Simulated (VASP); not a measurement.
# Co (P6_3/mmc) in VASP: further runs

The runs below take Co through single point, with PBE.

Everything below comes from runs of VASP 6.6.1. Logs are shortened: lines on timing, memory, paths and dates and some standing lists are left out, and cuts for length are marked.

## (1) The cell of the first run

Symmetry: P6_3/mmc, No. 194, hexagonal system. Conventional cell: a = 2.494 Å, b = 2.494 Å, c = 4.091 Å, α = 90.00°, β = 90.00°, γ = 120.00°. Within 3.3 Å of Co (site symmetry -6m2) lie 12 Co at 2.49 to 2.50 Å.

## (2) Single point, PBE, collinear spin, ferromagnetic start (equal xx and yy strain of -1 %)

File INCAR:

```
SYSTEM = Co
PREC = Accurate
ENCUT = 600
EDIFF = 1E-6
ISMEAR = -1
SIGMA = 0.05
LREAL = .False.
LASPH = .True.
NELM = 200
ALGO = Normal
ISIF = 2
LWAVE = .False.
LCHARG = .True.
ISPIN = 2
MAGMOM = 2 2
LORBIT = 11
LMAXMIX = 4
GGA = PE
LELF = .True.
LVHAR = .True.
NBANDS = 20
GGA_COMPAT = .False.
```

File KPOINTS:

```
regular mesh
0
Gamma
  19 19 10
  0 0 0
```

File POSCAR:

```
Co
1.0
    2.4938108607      0.0000000000      0.0000000000
   -1.2469054304      2.1597035576      0.0000000000
    0.0000000000      0.0000000000      4.0910000000
Co
2
Direct
    0.3333333333      0.6666666667      0.2500000000
    0.6666666667      0.3333333333      0.7500000000
```

Potentials or basis: VASP PAW PBE potentials, release 64 (Co).

Started as:

```
cat potpaw_PBE.64/Co/POTCAR > POTCAR
mpirun -np 1 vasp_std > vasp.out
```

OUTCAR:

```text
SYSTEM = Co
   PREC = Accurate
   ENCUT = 600
   EDIFF = 1E-6
   ISMEAR = -1
   LREAL = .False.
   LASPH = .True.
   NELM = 200
   ISIF = 2
   ISPIN = 2
   LORBIT = 11
   GGA = PE

 ion  position               nearest neighbor table
   1  0.333  0.667  0.250-   2 2.50   2 2.50   2 2.50   2 2.50   2 2.50   2 2.50
   2  0.667  0.333  0.750-   1 2.50   1 2.50   1 2.50   1 2.50   1 2.50   1 2.50

  LATTYP: Found a hexagonal cell.
 ALAT       =     2.4938108607
 C/A-ratio  =     1.6404612172

  Lattice vectors:

 A1 = (   2.4938108607,   0.0000000000,   0.0000000000)
 A2 = (  -1.2469054304,   2.1597035576,   0.0000000000)
 A3 = (   0.0000000000,   0.0000000000,   4.0910000000)

Analysis of symmetry for initial positions (statically):
=====================================================================
 Subroutine PRICEL returns:
 Original cell was already a primitive cell.

 Routine SETGRP: Setting up the symmetry group for a
 hexagonal supercell.

 Subroutine GETGRP returns: Found 24 space group operations
 (whereof 12 operations were pure point group operations)
 out of a pool of 24 trial point group operations.

The static configuration has the point symmetry D_3d.
 The point group associated with its full space group is D_6h.

Analysis of symmetry for dynamics (positions and initial velocities):
=====================================================================
 Subroutine PRICEL returns:
 Original cell was already a primitive cell.

 Routine SETGRP: Setting up the symmetry group for a
 hexagonal supercell.

 Subroutine GETGRP returns: Found 24 space group operations
 (whereof 12 operations were pure point group operations)
 out of a pool of 24 trial point group operations.

The dynamic configuration has the point symmetry D_3d.
 The point group associated with its full space group is D_6h.

Analysis of structural, dynamic, and magnetic symmetry:
=====================================================================
 Subroutine PRICEL returns:
 Original cell was already a primitive cell.

 Routine SETGRP: Setting up the symmetry group for a
 hexagonal supercell.

 Subroutine GETGRP returns: Found 24 space group operations
 (whereof 12 operations were pure point group operations)
 out of a pool of 24 trial point group operations.

The overall configuration has the point symmetry D_3d.
 The point group associated with its full space group is D_6h.

 Subroutine INISYM returns: Found 24 space group operations
 (whereof 12 operations are pure point group operations),
 and found     1 'primitive' translations

----------------------------------------------------------------------------------------

                                     Primitive cell

  volume of cell :      22.0337

  direct lattice vectors                    reciprocal lattice vectors
     2.493810861  0.000000000  0.000000000     0.400992720  0.231513255  0.000000000
    -1.246905430  2.159703558  0.000000000     0.000000000  0.463026510  0.000000000
     0.000000000  0.000000000  4.091000000     0.000000000  0.000000000  0.244439012

  length of vectors
     2.493810861  2.493810861  4.091000000     0.463026510  0.463026510  0.244439012

  position of ions in fractional coordinates (direct lattice)
     0.333333333  0.666666667  0.250000000
     0.666666667  0.333333333  0.750000000

  ion indices of the primitive-cell ions
   primitive index   ion index
                 1           1
                 2           2

----------------------------------------------------------------------------------------

 KPOINTS: regular mesh

Automatic generation of k-mesh.
 Grid dimensions read from file:
 generate k-points for:   19   19   10

 Generating k-lattice:

  Cartesian coordinates                     Fractional coordinates (reciprocal lattice)
     0.021104880  0.012184908  0.000000000     0.052631579 -0.000000000  0.000000000
     0.000000000  0.024369816  0.000000000     0.000000000  0.052631579  0.000000000
     0.000000000  0.000000000  0.024443901     0.000000000  0.000000000  0.100000000

  Length of vectors
     0.024369816  0.024369816  0.024443901

  Shift w.r.t. Gamma in fractional coordinates (k-lattice)
     0.000000000  0.000000000  0.000000000

 Subroutine IBZKPT returns following result:
 ===========================================

 Found    240 irreducible k-points:

 Following reciprocal coordinates:
            Coordinates               Weight
  0.000000  0.000000  0.000000      1.000000
  0.052632  0.000000  0.000000      6.000000
  0.105263  0.000000  0.000000      6.000000
  0.157895  0.000000  0.000000      6.000000
  0.210526  0.000000  0.000000      6.000000
  0.263158  0.000000  0.000000      6.000000
[... 16 lines left out ...]
  0.263158  0.105263  0.000000     12.000000
  0.315789  0.105263  0.000000     12.000000
 [... further k-points ...]
   k-points           NKPTS =    240   k-points in BZ     NKDIM =    240   number of bands    NBANDS=     20
   number of dos      NEDOS =    301   number of ions     NIONS =      2
   total plane-waves  NPLWV =  14400
   dimension x,y,z NGX =    20 NGY =   20 NGZ =   36
   dimension x,y,z NGXF=    40 NGYF=   40 NGZF=   72
   ions per type =               2
   NGX,Y,Z   is equivalent  to a cutoff of  13.33, 13.33, 14.63 a.u.
   NGXF,Y,Z  is equivalent  to a cutoff of  26.67, 26.67, 29.26 a.u.
 SYSTEM =  Co
   PREC   = accura    normal or accurate (medium, high low for compatibility)
   ISTART =      0    job   : 0-new  1-cont  2-samecut
   ICHARG =      2    charge: 1-file 2-atom 10-const
   ISPIN  =      2    spin polarized calculation?
   LNONCOLLINEAR =      F non collinear calculations
   LSORBIT =      F    spin-orbit coupling
   LASPH  =      T    aspherical Exc in radial PAW
   ENCUT  =  600.0 eV  44.10 Ry    6.64 a.u.   4.98  4.98  8.17*2*pi/ulx,y,z
   NELM   =    200;   NELMIN=  2; NELMDL= -5     # of ELM steps
   EDIFF  = 0.1E-05   stopping-criterion for ELM
   LREAL  =      F    real-space projection
   EDIFFG = 0.1E-04   stopping-criterion for IOM
   NSW    =      0    number of steps for IOM
   IBRION =     -1    ionic relax: 0-MD 1-quasi-New 2-CG
   NFREE  =      0    steps in history (QN), initial steepest desc. (CG)
   ISIF   =      2    stress and relaxation
   ISYM   =      2    0-nonsym 1-usesym 2-fastsym
   POTIM  = 0.5000    time-step for ionic-motion
   TEBEG  =    0.0;   TEEND  =   0.0 temperature during run
   PSTRESS=    0.0 pullay stress
   NELECT =      18.0000    total number of electrons
   NUPDOWN=      -1.0000    fix difference up-down
   EMIN   =  10.00;   EMAX   =-10.00  energy-range for DOS
   EFERMI =   0.00;   METHOD = LEGACY
   ISMEAR =    -1;   SIGMA  =   0.05  broadening in eV -4-tet -1-fermi 0-gaus
   EFERMI_NEDOS =   21; number of points for ismear=-14 and -15
   IALGO  =     38    algorithm
   IMIX   =      4    mixing-type and parameters
     AMIX     =   0.40;   BMIX     =  1.00
     AMIX_MAG =   1.60;   BMIX_MAG =  1.00
  volume/ion in A,a.u.               =      11.02        74.35
  Fermi-wavevector in a.u.,A,eV,Ry     =   1.530394  2.892026 31.866289  2.342106
  Thomas-Fermi vector in A             =   2.637883
   LORBIT       =     11    0 simple, 1 ext, 2 COOP (PROOUT), +10 PAW based schemes
   GGA     = PE    functional components
   LHFCALC =     F    Hartree Fock is set to
   AEXX    =    0.0000 exact exchange contribution
   IVDW    =     0    specifies the selected vdW correction
   LEPSILON=     F    determine dielectric tensor
   LRPA    =     F    only Hartree local field effects (RPA)
 spin polarized calculation
  energy-cutoff  :      600.00
  volume of cell :       22.03
 maximum number of plane-waves:       762
 NGX is ok and might be reduce to    20

 number of electron      18.0000001 magnetization       3.2436758

 Free energy of the ion-electron system (eV)
  ---------------------------------------------------
  ext. energy  EPLUGINS =         0.00000000
  ---------------------------------------------------
  free energy    TOTEN  =       -14.06963536 eV

  energy without entropy =      -14.05399216  energy(sigma->0) =      -14.06181376

 E-fermi :  10.0462     XC(G=0): -13.3142

 val. band max:       10.0338291948   @ k =   0.2632   0.1579   0.2000
 cond. band min:      10.0474654880   @ k =   0.2105   0.1579   0.1000
 fundamental gap:      0.0136362933
 Fermi energy:        10.0461850977

 spin component 1

 k-point     1 :       0.0000    0.0000    0.0000
  band No.  band energies     occupation
      1       1.2231      1.00000
      2       4.9680      1.00000
      3       7.3813      1.00000
      4       7.4781      1.00000
      5       7.4781      1.00000
      6       7.7658      1.00000
[... 12 lines left out ...]
     19      35.9494      0.00000
     20      35.9494      0.00000
[... 507 lines left out ...]
 k-point    24 :       0.3158    0.1053    0.0000
  band No.  band energies     occupation
      1       4.9949      1.00000
      2       5.7557      1.00000
      3       5.9007      1.00000
      4       6.8701      1.00000
      5       7.3154      1.00000
      6       7.6673      1.00000
[... 12 lines left out ...]
     19      33.1095      0.00000
     20      34.9036      0.00000

 [... further k-points ...]

 spin component 2

 k-point     1 :       0.0000    0.0000    0.0000
  band No.  band energies     occupation
      1       1.2148      1.00000
      2       5.9006      1.00000
      3       9.0044      1.00000
      4       9.1240      1.00000
      5       9.1240      1.00000
      6       9.4625      0.99999
[... 12 lines left out ...]
     19      36.2329      0.00000
     20      36.2329      0.00000
[... 507 lines left out ...]
 k-point    24 :       0.3158    0.1053    0.0000
  band No.  band energies     occupation
      1       5.3441      1.00000
      2       7.0232      1.00000
      3       7.1203      1.00000
      4       7.9547      1.00000
      5       8.9262      1.00000
      6       9.2123      1.00000
[... 12 lines left out ...]
     19      33.4390      0.00000
     20      35.2398      0.00000

 [... further k-points ...]

------------------------ aborting loop because EDIFF is reached ----------------------------------------

  FORCE on cell =-STRESS in cart. coord.  units (eV):
  Direction    XX          YY          ZZ          XY          YZ          ZX
  --------------------------------------------------------------------------------------
  -------------------------------------------------------------------------------------
  Total       -0.3001759     -0.3001759     -0.8891815      0.0000000     -0.0000000      0.0000000
  in kB      -21.8272598    -21.8272598    -64.6567494      0.0000000     -0.0000000      0.0000000
  external PRESSURE =     -36.1037563 kB  Pullay stress =       0.0000000 kB

 VOLUME and BASIS-vectors are now :
 -----------------------------------------------------------------------------
  energy-cutoff  :      600.00
  volume of cell :       22.03
      direct lattice vectors                 reciprocal lattice vectors
     2.493810861  0.000000000  0.000000000     0.400992720  0.231513255  0.000000000
    -1.246905430  2.159703558  0.000000000     0.000000000  0.463026510  0.000000000
     0.000000000  0.000000000  4.091000000     0.000000000  0.000000000  0.244439012

 POSITION                                       TOTAL-FORCE (eV/Angst)
 -----------------------------------------------------------------------------------
     -0.00000      1.43980      1.02275        -0.000000     -0.000000      0.000000
      1.24691      0.71990      3.06825         0.000000      0.000000      0.000000
 -----------------------------------------------------------------------------------
    total drift:                               -0.000000      0.000000     -0.000000

  FREE ENERGIE OF THE ION-ELECTRON SYSTEM (eV)
  ---------------------------------------------------
  free  energy   TOTEN  =       -14.0696353641 eV

  energy  without entropy=      -14.0539921569  energy(sigma->0) =      -14.06181376

 total charge

# of ion       s       p       d       tot
------------------------------------------
    1        0.482   0.508   7.253   8.243
    2        0.482   0.508   7.253   8.243
--------------------------------------------------
tot          0.965   1.016  14.505  16.486

 magnetization (x)

# of ion       s       p       d       tot
------------------------------------------
    1       -0.015  -0.054   1.713   1.645
    2       -0.015  -0.054   1.713   1.645
--------------------------------------------------
tot         -0.029  -0.107   3.427   3.290
```

Wall time 3.4 min (1 thread of Oxide Virtual Turin-like, shared host); peak memory 0.26 GiB.

What came out:

```
Free energy                                           : -14.0696 eV
Pressure                                              : -3.6 GPa
Net moment                                            : 3.24 μB per cell
Site moments                                          : Co +1.65 μB
Valence electrons inside the program's atomic spheres : Co 8.24
```

Levels at points of the mesh, in eV from the Fermi level:
Spin up:
```tsv
k point	band 8	band 9	band 10	band 11	band 12	band 13	band 14	band 15
(0.00, 0.00, 0.00)	-1.90	-1.90	-0.88	-0.88	-0.22	6.01	22.03	24.56
(0.00, 0.00, 0.50)	-2.62	-1.18	-1.18	-1.18	-1.18	14.48	14.48	22.73
```
Spin down:
```
           k point  band 3  band 4  band 5  band 6  band 7  band 8  band 9  band 10  band 11  band 12
(0.00, 0.00, 0.00)   -1.04   -0.92   -0.92   -0.58   -0.58   -0.30   -0.10    -0.10     1.03     1.03
(0.00, 0.00, 0.50)   -1.56   -1.56   -0.97   -0.97   -0.97   -0.97    0.70     0.70     0.70     0.70
```

Caveat: the cell differs from its parent crystal (equal xx and yy strain of -1 %); the cell stands under tension.

## (3) Single point, PBE, collinear spin, ferromagnetic start (equal xx and yy strain of +2 %)

File INCAR:

```
  PREC = Accurate
  ENCUT = 600
  EDIFF = 1E-6
  ISMEAR = -1
  SIGMA = 0.05
  LREAL = False
  LASPH = True
  NELM = 200
  ALGO = Normal
  ISIF = 2
  LWAVE = False
  LCHARG = False
  ISPIN = 2
  MAGMOM = 2 2
  LORBIT = 11
  LMAXMIX = 4
  GGA = PE
  NBANDS = 20
  GGA_COMPAT = False
```

File KPOINTS:

```
Automatic mesh
0
Gamma
  19 19 10
```

File POSCAR:

```
Co
1.0
    2.5693808868      0.0000000000      0.0000000000
   -1.2846904434      2.2251491200      0.0000000000
    0.0000000000      0.0000000000      4.0910000000
Co
2
Direct
    0.3333333333      0.6666666667      0.2500000000
    0.6666666667      0.3333333333      0.7500000000
```

Potentials or basis: VASP PAW PBE potentials, release 64 (Co).

Started as:

```
cat potpaw_PBE.64/Co/POTCAR > POTCAR
mpirun -np 1 vasp_std > vasp.out
```

OUTCAR:

```text
PREC = Accurate
   ENCUT = 600
   EDIFF = 1E-6
   ISMEAR = -1
   LREAL = False
   LASPH = True
   NELM = 200
   ISIF = 2
   ISPIN = 2
   LORBIT = 11
   GGA = PE

 ion  position               nearest neighbor table
   1  0.333  0.667  0.250-   2 2.53   2 2.53   2 2.53   2 2.53   2 2.53   2 2.53
   2  0.667  0.333  0.750-   1 2.53   1 2.53   1 2.53   1 2.53   1 2.53   1 2.53

  LATTYP: Found a hexagonal cell.
 ALAT       =     2.5693808868
 C/A-ratio  =     1.5922123579

  Lattice vectors:

 A1 = (   2.5693808868,   0.0000000000,   0.0000000000)
 A2 = (  -1.2846904434,   2.2251491200,   0.0000000000)
 A3 = (   0.0000000000,   0.0000000000,   4.0910000000)

Analysis of symmetry for initial positions (statically):
=====================================================================
 Subroutine PRICEL returns:
 Original cell was already a primitive cell.

 Routine SETGRP: Setting up the symmetry group for a
 hexagonal supercell.
[... 752 lines left out ...]
      2       5.4392      1.00000
      3       8.4133      1.00000
      4       8.4133      1.00000
      5       8.4754      1.00000
      6       8.7579      0.99992
[... 541 lines left out ...]
     19      31.5409      0.00000
     20      32.8904      0.00000

 [... further k-points ...]

------------------------ aborting loop because EDIFF is reached ----------------------------------------

  FORCE on cell =-STRESS in cart. coord.  units (eV):
  Direction    XX          YY          ZZ          XY          YZ          ZX
  --------------------------------------------------------------------------------------
  -------------------------------------------------------------------------------------
  Total       -2.1553506     -2.1553506     -1.6785711     -0.0000000      0.0000000      0.0000000
  in kB     -147.6425084   -147.6425084   -114.9828912     -0.0000000      0.0000000      0.0000000
  external PRESSURE =    -136.7559693 kB  Pullay stress =       0.0000000 kB

 VOLUME and BASIS-vectors are now :
 -----------------------------------------------------------------------------
  energy-cutoff  :      600.00
  volume of cell :       23.39
      direct lattice vectors                 reciprocal lattice vectors
     2.569380887  0.000000000  0.000000000     0.389198816  0.224704041  0.000000000
    -1.284690443  2.225149120  0.000000000     0.000000000  0.449408083  0.000000000
     0.000000000  0.000000000  4.091000000     0.000000000  0.000000000  0.244439012

 POSITION                                       TOTAL-FORCE (eV/Angst)
 -----------------------------------------------------------------------------------
     -0.00000      1.48343      1.02275         0.000000     -0.000000      0.000000
      1.28469      0.74172      3.06825        -0.000000      0.000000      0.000000
 -----------------------------------------------------------------------------------
    total drift:                               -0.000000     -0.000000     -0.000000

  FREE ENERGIE OF THE ION-ELECTRON SYSTEM (eV)
  ---------------------------------------------------
  free  energy   TOTEN  =       -13.9956874406 eV

  energy  without entropy=      -13.9803599864  energy(sigma->0) =      -13.98802371

 total charge

# of ion       s       p       d       tot
------------------------------------------
    1        0.459   0.459   7.219   8.138
    2        0.459   0.459   7.219   8.138
--------------------------------------------------
tot          0.918   0.919  14.439  16.275

 magnetization (x)

# of ion       s       p       d       tot
------------------------------------------
    1       -0.014  -0.054   1.758   1.690
    2       -0.014  -0.054   1.758   1.690
--------------------------------------------------
tot         -0.029  -0.107   3.516   3.380
```

OSZICAR:

```text
N       E                     dE             d eps       ncg     rms          rms(c)
DAV:   1     0.932227156903E+02    0.93223E+02   -0.86653E+03 19888   0.129E+03
DAV:   2    -0.110665626248E+02   -0.10429E+03   -0.94001E+02 19472   0.228E+02
DAV:   3    -0.160369256912E+02   -0.49704E+01   -0.47280E+01 21908   0.601E+01
DAV:   4    -0.161114579692E+02   -0.74532E-01   -0.74473E-01 23084   0.652E+00
DAV:   5    -0.161137562997E+02   -0.22983E-02   -0.22982E-02 22260   0.111E+00    0.140E+01
DAV:   6    -0.145584263030E+02    0.15553E+01   -0.86164E+00 21596   0.586E+01    0.785E+00
DAV:   7    -0.140247256038E+02    0.53370E+00   -0.14708E+00 21872   0.224E+01    0.368E+00
DAV:   8    -0.140102156026E+02    0.14510E-01   -0.17215E-02 24752   0.117E+00    0.156E+00
DAV:   9    -0.139963878783E+02    0.13828E-01   -0.35075E-03 30140   0.991E-01    0.445E-01
DAV:  10    -0.139957887002E+02    0.59918E-03   -0.55006E-04 24960   0.281E-01    0.137E-01
DAV:  11    -0.139956893774E+02    0.99323E-04   -0.10631E-04 28076   0.153E-01    0.353E-02
DAV:  12    -0.139956881880E+02    0.11894E-05   -0.94325E-06 20692   0.308E-02    0.194E-02
DAV:  13    -0.139956874406E+02    0.74736E-06   -0.15573E-06 18740   0.143E-02
   1 F= -.13995687E+02 E0= -.13988024E+02  d E =-.153275E-01  mag=     3.3085
```

It took 3.7 min on 1 thread of Oxide Virtual Turin-like, shared host; peak memory 0.28 GiB.

Results:

```
Free energy                                           : -13.9957 eV
Pressure                                              : -13.7 GPa
Net moment                                            : 3.31 μB per cell
Site moments                                          : Co +1.69 μB
Valence electrons inside the program's atomic spheres : Co 8.14
```

Caveat: the cell differs from its parent crystal (equal xx and yy strain of +2 %); the cell stands under tension.
